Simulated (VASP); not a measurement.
# WC (P-6m2) in VASP: notebook

WC is run at these levels: r2SCAN; tasks: single point.

Program: VASP 6.6.1. These are calculated values, not measurements. Logs are shortened: lines on timing, memory, paths and dates and some standing lists are left out, and cuts for length are marked.

## 1. The cell of the first run

It takes space group P-6m2 (No. 187, hexagonal). Conventional cell: a = 2.999 Å, b = 2.999 Å, c = 2.785 Å, α = 90.00°, β = 90.00°, γ = 120.00°. W (site symmetry -6m2) has 6 C at 2.22 Å and 8 W at 2.79 to 3.00 Å within 3.0 Å. Within 3.0 Å of C (site symmetry -6m2) lie 6 W at 2.22 Å and 8 C at 2.79 to 3.00 Å.

## 2. Single point, r2SCAN (biaxial strain in the a-b plane: +3.0 %)

The input, POSCAR:

```
WC
1.0
    2.9994587752      0.0000000000      0.0000000000
   -1.4997293876      2.5976074969      0.0000000000
    0.0000000000      0.0000000000      2.7851395352
W C
1 1
Direct
    0.0000000000      0.0000000000      0.0000000000
    0.6666666667      0.3333333333      0.5000000000
```

The input, INCAR.step1:

```
  ALGO = Normal
  EDIFF = 1E-4
  ENCUT = 520
  GGA = PE
  ISMEAR = 0
  LASPH = True
  LCHARG = False
  LREAL = False
  LWAVE = True
  NBANDS = 16
  NELM = 60
  PREC = Accurate
  SIGMA = 0.1
```

The input, INCAR.step2:

```
  ALGO = Normal
  EDIFF = 1E-7
  ENCUT = 520
  ISIF = 2
  ISMEAR = 0
  ISTART = 1
  LASPH = True
  LCHARG = False
  LMIXTAU = True
  LREAL = False
  LWAVE = False
  METAGGA = R2SCAN
  NBANDS = 16
  NELM = 60
  PREC = Accurate
  SIGMA = 0.1
```

The input, KPOINTS:

```
k-points
0
Gamma
  24 24 18
```

Potentials or basis: VASP PAW PBE potentials, release 64 (W_sv, C).

The run is started by

```bash
cat potpaw_PBE.64/W_sv/POTCAR potpaw_PBE.64/C/POTCAR > POTCAR
cp INCAR.step1 INCAR
mpirun -np 1 vasp_std > vasp.out
cp INCAR.step2 INCAR
mpirun -np 1 vasp_std > vasp.out
```

OUTCAR:

```text
EDIFF = 1E-7
   ENCUT = 520
   ISIF = 2
   ISMEAR = 0
   ISTART = 1
   LASPH = True
   LREAL = False
   METAGGA = R2SCAN
   NELM = 60
   PREC = Accurate

 ion  position               nearest neighbor table
   1  0.000  0.000  0.000-   2 2.22   2 2.22   2 2.22   2 2.22   2 2.22   2 2.22
   2  0.667  0.333  0.500-   1 2.22   1 2.22   1 2.22   1 2.22   1 2.22   1 2.22

  LATTYP: Found a hexagonal cell.
 ALAT       =     2.9994587752
 C/A-ratio  =     0.9285473627

  Lattice vectors:

 A1 = (   2.9994587752,   0.0000000000,   0.0000000000)
 A2 = (  -1.4997293876,   2.5976074969,   0.0000000000)
 A3 = (   0.0000000000,   0.0000000000,   2.7851395352)

Analysis of symmetry for initial positions (statically):
=====================================================================
 Subroutine PRICEL returns:
 Original cell was already a primitive cell.

 Routine SETGRP: Setting up the symmetry group for a
 hexagonal supercell.

 Subroutine GETGRP returns: Found 12 space group operations
 (whereof 12 operations were pure point group operations)
 out of a pool of 24 trial point group operations.

The static configuration has the point symmetry D_3h.

Analysis of symmetry for dynamics (positions and initial velocities):
=====================================================================
 Subroutine PRICEL returns:
 Original cell was already a primitive cell.

 Routine SETGRP: Setting up the symmetry group for a
 hexagonal supercell.

 Subroutine GETGRP returns: Found 12 space group operations
 (whereof 12 operations were pure point group operations)
 out of a pool of 24 trial point group operations.

The dynamic configuration has the point symmetry D_3h.

 Subroutine INISYM returns: Found 12 space group operations
 (whereof 12 operations are pure point group operations),
 and found     1 'primitive' translations

----------------------------------------------------------------------------------------

                                     Primitive cell

  volume of cell :      21.7002

  direct lattice vectors                    reciprocal lattice vectors
     2.999458775  0.000000000  0.000000000     0.333393480  0.192484816  0.000000000
    -1.499729388  2.597607497  0.000000000     0.000000000  0.384969631  0.000000000
     0.000000000  0.000000000  2.785139535     0.000000000  0.000000000  0.359048438

  length of vectors
     2.999458775  2.999458775  2.785139535     0.384969631  0.384969631  0.359048438

  position of ions in fractional coordinates (direct lattice)
     0.000000000  0.000000000  0.000000000
     0.666666667  0.333333333  0.500000000

  ion indices of the primitive-cell ions
   primitive index   ion index
                 1           1
                 2           2

----------------------------------------------------------------------------------------

 KPOINTS: k-points

Automatic generation of k-mesh.
 Grid dimensions read from file:
 generate k-points for:   24   24   18

 Generating k-lattice:

  Cartesian coordinates                     Fractional coordinates (reciprocal lattice)
     0.013891395  0.008020201  0.000000000     0.041666667  0.000000000  0.000000000
     0.000000000  0.016040401  0.000000000     0.000000000  0.041666667  0.000000000
     0.000000000  0.000000000  0.019947135     0.000000000  0.000000000  0.055555556

  Length of vectors
     0.016040401  0.016040401  0.019947135

  Shift w.r.t. Gamma in fractional coordinates (k-lattice)
     0.000000000  0.000000000  0.000000000

 Subroutine IBZKPT returns following result:
 ===========================================

 Found    610 irreducible k-points:

 Following reciprocal coordinates:
            Coordinates               Weight
  0.000000  0.000000  0.000000      1.000000
  0.041667 -0.000000  0.000000      6.000000
  0.083333 -0.000000  0.000000      6.000000
  0.125000  0.000000  0.000000      6.000000
  0.166667 -0.000000  0.000000      6.000000
  0.208333 -0.000000  0.000000      6.000000
[... 16 lines left out ...]
  0.416667  0.041667  0.000000     12.000000
  0.458333  0.041667  0.000000     12.000000
 [... further k-points ...]
   k-points           NKPTS =    610   k-points in BZ     NKDIM =    610   number of bands    NBANDS=     16
   number of dos      NEDOS =    301   number of ions     NIONS =      2
   total plane-waves  NPLWV =  13824
   dimension x,y,z NGX =    24 NGY =   24 NGZ =   24
   dimension x,y,z NGXF=    48 NGYF=   48 NGZF=   48
   ions per type =               1   1
   NGX,Y,Z   is equivalent  to a cutoff of  13.30, 13.30, 14.33 a.u.
   NGXF,Y,Z  is equivalent  to a cutoff of  26.60, 26.60, 28.65 a.u.
 SYSTEM =  unknown system
   PREC   = accura    normal or accurate (medium, high low for compatibility)
   ISTART =      1    job   : 0-new  1-cont  2-samecut
   ICHARG =      0    charge: 1-file 2-atom 10-const
   ISPIN  =      1    spin polarized calculation?
   LNONCOLLINEAR =      F non collinear calculations
   LSORBIT =      F    spin-orbit coupling
   LASPH  =      T    aspherical Exc in radial PAW
   ENCUT  =  520.0 eV  38.22 Ry    6.18 a.u.   5.58  5.58  5.18*2*pi/ulx,y,z
   NELM   =     60;   NELMIN=  2; NELMDL=  0     # of ELM steps
   EDIFF  = 0.1E-06   stopping-criterion for ELM
   LREAL  =      F    real-space projection
   EDIFFG = 0.1E-05   stopping-criterion for IOM
   NSW    =      0    number of steps for IOM
   IBRION =     -1    ionic relax: 0-MD 1-quasi-New 2-CG
   NFREE  =      0    steps in history (QN), initial steepest desc. (CG)
   ISIF   =      2    stress and relaxation
   ISYM   =      2    0-nonsym 1-usesym 2-fastsym
   POTIM  = 0.5000    time-step for ionic-motion
   TEBEG  =    0.0;   TEEND  =   0.0 temperature during run
   PSTRESS=    0.0 pullay stress
   NELECT =      18.0000    total number of electrons
   NUPDOWN=      -1.0000    fix difference up-down
   EMIN   =  10.00;   EMAX   =-10.00  energy-range for DOS
   EFERMI =   0.00;   METHOD = LEGACY
   ISMEAR =     0;   SIGMA  =   0.10  broadening in eV -4-tet -1-fermi 0-gaus
   EFERMI_NEDOS =   21; number of points for ismear=-14 and -15
   IALGO  =     38    algorithm
   IMIX   =      4    mixing-type and parameters
     AMIX     =   0.40;   BMIX     =  1.00
     AMIX_MAG =   1.60;   BMIX_MAG =  1.00
  volume/ion in A,a.u.               =      10.85        73.22
  Fermi-wavevector in a.u.,A,eV,Ry     =   1.538194  2.906766 32.191953  2.366042
  Thomas-Fermi vector in A             =   2.644597
   LORBIT       =      0    0 simple, 1 ext, 2 COOP (PROOUT), +10 PAW based schemes
   METAGGA = R2SCAN    functional components
   LHFCALC =     F    Hartree Fock is set to
   AEXX    =    0.0000 exact exchange contribution
   IVDW    =     0    specifies the selected vdW correction
   LEPSILON=     F    determine dielectric tensor
   LRPA    =     F    only Hartree local field effects (RPA)
 non-spin polarized calculation
 Gauss-broadening in eV      SIGMA  =   0.10
  energy-cutoff  :      520.00
  volume of cell :       21.70
 maximum number of plane-waves:       600
 NGX is ok and might be reduce to    24

 number of electron      17.9999998 magnetization

 Free energy of the ion-electron system (eV)
  ---------------------------------------------------
  ext. energy  EPLUGINS =         0.00000000
  ---------------------------------------------------
  free energy    TOTEN  =       -61.51898500 eV

  energy without entropy =      -61.51767515  energy(sigma->0) =      -61.51833007

 E-fermi :  10.3885     XC(G=0): -14.6698

 val. band max:       10.3771040781   @ k =   0.4583   0.0833   0.5000
 cond. band min:      10.4207796973   @ k =   0.4583  -0.0000   0.4444
 fundamental gap:      0.0436756192
 Fermi energy:        10.3884667511

 k-point     1 :       0.0000    0.0000    0.0000
  band No.  band energies     occupation
      1     -65.6810      2.00000
      2     -28.9606      2.00000
      3     -28.9606      2.00000
      4     -28.8779      2.00000
      5      -4.5782      2.00000
      6       6.1272      2.00000
[... 8 lines left out ...]
     15      25.5082      0.00000
     16      27.1301      0.00000

 k-point     2 :       0.0417   -0.0000    0.0000
  band No.  band energies     occupation
      1     -65.6803      2.00000
      2     -28.9720      2.00000
      3     -28.9632      2.00000
      4     -28.8766      2.00000
      5      -4.5352      2.00000
      6       6.1233      2.00000
[... 8 lines left out ...]
     15      25.3410      0.00000
     16      27.2240      0.00000

 k-point     3 :       0.0833   -0.0000    0.0000
  band No.  band energies     occupation
      1     -65.6781      2.00000
      2     -29.0055      2.00000
      3     -28.9708      2.00000
      4     -28.8726      2.00000
      5      -4.4080      2.00000
      6       6.0513      2.00000
[... 8 lines left out ...]
     15      25.0381      0.00000
     16      27.4989      0.00000

 k-point     4 :       0.1250    0.0000    0.0000
  band No.  band energies     occupation
      1     -65.6747      2.00000
      2     -29.0584      2.00000
      3     -28.9830      2.00000
      4     -28.8661      2.00000
      5      -4.2021      2.00000
      6       5.8041      2.00000
[... 8 lines left out ...]
     15      24.7851      0.00000
     16      27.9362      0.00000
[... 324 lines left out ...]
 k-point    22 :       0.3750    0.0417    0.0000
  band No.  band energies     occupation
      1     -65.6422      2.00000
      2     -29.5358      2.00000
      3     -29.1025      2.00000
      4     -28.8049      2.00000
      5      -1.8747      2.00000
      6       3.4405      2.00000
[... 8 lines left out ...]
     15      24.7004      0.00000
     16      27.4814      0.00000

 k-point    23 :       0.4167    0.0417    0.0000
  band No.  band energies     occupation
      1     -65.6394      2.00000
      2     -29.5752      2.00000
      3     -29.1126      2.00000
      4     -28.7996      2.00000
      5      -1.6187      2.00000
      6       3.2558      2.00000
[... 8 lines left out ...]
     15      24.0306      0.00000
     16      28.0515      0.00000

 k-point    24 :       0.4583    0.0417    0.0000
  band No.  band energies     occupation
      1     -65.6379      2.00000
      2     -29.5955      2.00000
      3     -29.1178      2.00000
      4     -28.7969      2.00000
      5      -1.4794      2.00000
      6       3.1584      2.00000
[... 8 lines left out ...]
     15      23.6492      0.00000
     16      28.4049      0.00000

 [... further k-points ...]
[... 5 lines left out ...]
  --------------------------------------------------------------------------------------
  -------------------------------------------------------------------------------------
  Total       -2.9072244     -2.9072244      1.3174115     -0.0000000     -0.0000000      0.0000000
  in kB     -214.6474609   -214.6474609     97.2677004     -0.0000000     -0.0000000      0.0000000
  external PRESSURE =    -110.6757405 kB  Pullay stress =       0.0000000 kB

 VOLUME and BASIS-vectors are now :
 -----------------------------------------------------------------------------
  energy-cutoff  :      520.00
  volume of cell :       21.70
      direct lattice vectors                 reciprocal lattice vectors
     2.999458775  0.000000000  0.000000000     0.333393480  0.192484816  0.000000000
    -1.499729388  2.597607497  0.000000000     0.000000000  0.384969631  0.000000000
     0.000000000  0.000000000  2.785139535     0.000000000  0.000000000  0.359048438

 POSITION                                       TOTAL-FORCE (eV/Angst)
 -----------------------------------------------------------------------------------
      0.00000      0.00000      0.00000         0.000000      0.000000      0.000000
      1.49973      0.86587      1.39257        -0.000000      0.000000      0.000000
 -----------------------------------------------------------------------------------
    total drift:                                0.000000     -0.000000      0.000000

  FREE ENERGIE OF THE ION-ELECTRON SYSTEM (eV)
  ---------------------------------------------------
  free  energy   TOTEN  =       -61.5189849956 eV

  energy  without entropy=      -61.5176751492  energy(sigma->0) =      -61.51833007
```

It took 12 min on 1 thread of Intel Xeon 8259CL, shared host; peak memory 0.32 GiB.

What came out:

| Quantity | Value |
| --- | --- |
| Free energy | -61.5190 eV |
| Pressure | -11.1 GPa |
| Band gap on the k mesh | zero (bands 9 and 10 overlap by 1.33 eV) |

Stress tensor (GPa, compression positive):
```
-21.46   0.00   0.00
  0.00 -21.46   0.00
  0.00   0.00   9.73
```

Caveat: the cell differs from its parent crystal (biaxial strain in the a-b plane: +3.0 %); the stress differs along the axes, from -21 to 10 GPa; the PAW data sets were made with another functional, which shifts forces and pressure a little; spin-orbit coupling is left out, which moves the levels of the heavy elements.

## 3. Single point, r2SCAN (biaxial strain in the a-b plane: -3.0 %)

The input, POSCAR:

```
WC
1.0
    2.8247330213      0.0000000000      0.0000000000
   -1.4123665106      2.4462905554      0.0000000000
    0.0000000000      0.0000000000      2.8872424102
W C
1 1
Direct
    0.0000000000      0.0000000000      0.0000000000
    0.6666666667      0.3333333333      0.5000000000
```

The input, INCAR.step1:

```
SYSTEM = WC
PREC = Accurate
ENCUT = 520
ISMEAR = 0
SIGMA = 0.1
LREAL = .False.
LASPH = .True.
NELM = 60
NBANDS = 16
GGA = PE
ALGO = Normal
EDIFF = 1E-4
LWAVE = .True.
LCHARG = .False.
```

The input, INCAR.step2:

```
SYSTEM = WC
PREC = Accurate
ENCUT = 520
EDIFF = 1E-6
ISMEAR = 0
SIGMA = 0.1
LREAL = .False.
LASPH = .True.
NELM = 60
ALGO = Normal
ISIF = 2
LWAVE = .False.
LCHARG = .False.
METAGGA = R2SCAN
LMIXTAU = .True.
NBANDS = 16
ISTART = 1
```

The input, KPOINTS:

```
regular mesh
0
Gamma
  24 24 18
  0 0 0
```

Potentials or basis: VASP PAW PBE potentials, release 64 (W_sv, C).

The run is started by

```bash
cat potpaw_PBE.64/W_sv/POTCAR potpaw_PBE.64/C/POTCAR > POTCAR
cp INCAR.step1 INCAR
mpirun -np 1 vasp_std > vasp.out
cp INCAR.step2 INCAR
mpirun -np 1 vasp_std > vasp.out
```

Wall time 5.8 min (1 thread of AMD EPYC 9R45 (Zen 5), shared host); peak memory 0.27 GiB.

The run converged. Its results:

```
Free energy            : -61.4832 eV
Pressure               : 19.8 GPa
Band gap on the k mesh : zero (bands 9 and 10 overlap by 1.29 eV)
```

Stress tensor (GPa, compression positive):
```
31.96  0.00  0.00
 0.00 31.96  0.00
 0.00  0.00 -4.57
```

Levels at points of the mesh, in eV from the Fermi level:
```csv
k point,band 6,band 7,band 8,band 9,band 10,band 11,band 12,band 13
"(0.00, 0.00, 0.00)",-4.79,-3.28,-3.28,-0.34,3.56,3.56,6.01,6.01
"(0.50, 0.00, 0.00)",-7.41,-4.45,-3.89,-0.17,2.46,5.34,5.93,7.28
"(0.00, 0.00, 0.50)",-9.33,-1.68,-1.68,-0.64,-0.64,3.12,5.23,5.23
"(0.50, 0.00, 0.50)",-6.99,-4.59,-4.30,0.24,5.22,5.47,7.32,10.09
```

Caveat: the cell differs from its parent crystal (biaxial strain in the a-b plane: -3.0 %); the stress differs along the axes, from -5 to 32 GPa; the PAW data sets were made with another functional, which shifts forces and pressure a little; spin-orbit coupling is left out, which moves the levels of the heavy elements.

The gap in the log of VASP goes by the Fermi energy; the results here count the filled bands.